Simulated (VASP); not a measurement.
Here is a VASP 6.6.1 calculation.

POSCAR

```
GaN
1.0
    0.0000000000      2.2489367689      2.2489367689
    2.2489367689      0.0000000000      2.2489367689
    2.2489367689      2.2489367689      0.0000000000
Ga N
1 1
Direct
   -0.0006699665      0.0006699665     -0.0006699665
    0.7533349092      0.7466650908      0.7533349092
```

INCAR.step1

```
SYSTEM = GaN
  PREC = Accurate
  ENCUT = 520
  ISMEAR = 0
  SIGMA = 0.05
  LREAL = .False.
  LASPH = .True.
  NELM = 60
  NBANDS = 16
  GGA = PE
  ALGO = Normal
  EDIFF = 1E-4
  LWAVE = .True.
  LCHARG = .False.
```

The input INCAR.step2:

```
SYSTEM = GaN
  PREC = Accurate
  ENCUT = 520
  EDIFF = 1E-7
  ISMEAR = 0
  SIGMA = 0.05
  LREAL = .False.
  LASPH = .True.
  NELM = 60
  ALGO = Normal
  ISIF = 2
  LWAVE = .False.
  LCHARG = .False.
  METAGGA = R2SCAN
  LMIXTAU = .True.
  NBANDS = 16
  ISTART = 1
```

File KPOINTS:

```
Automatic mesh
0
Gamma
  10 10 10
  0 0 0
```

Potentials or basis: VASP PAW PBE potentials, release 64 (Ga_d, N).

Command:

```console
$ cat potpaw_PBE.64/Ga_d/POTCAR potpaw_PBE.64/N/POTCAR > POTCAR
$ cp INCAR.step1 INCAR
$ mpirun -np 1 vasp_std > vasp.out
$ cp INCAR.step2 INCAR
$ mpirun -np 1 vasp_std > vasp.out
```

Question: What does it give for the largest force?

Answer: 0.236 eV/Å.

Question: Estimate the band gap on the k mesh.

Answer: 2.13 eV.

Question: Predict the pressure.

Answer: 1.1 GPa.

Stress tensor (GPa, compression positive):
```
1.15 0.00 1.13
0.00 1.11 0.00
1.13 0.00 1.15
```

Caveat: the cell differs from its parent crystal (atoms displaced along a vibrational mode); the PAW data sets were made with another functional, which shifts forces and pressure a little.

The r2SCAN single point behind this (2 atoms in its input) needed 2.5 min of wall time on one MPI rank of Intel Xeon Platinum 8259CL (Skylake/Cascade Lake). The host was shared, so the time is rough.
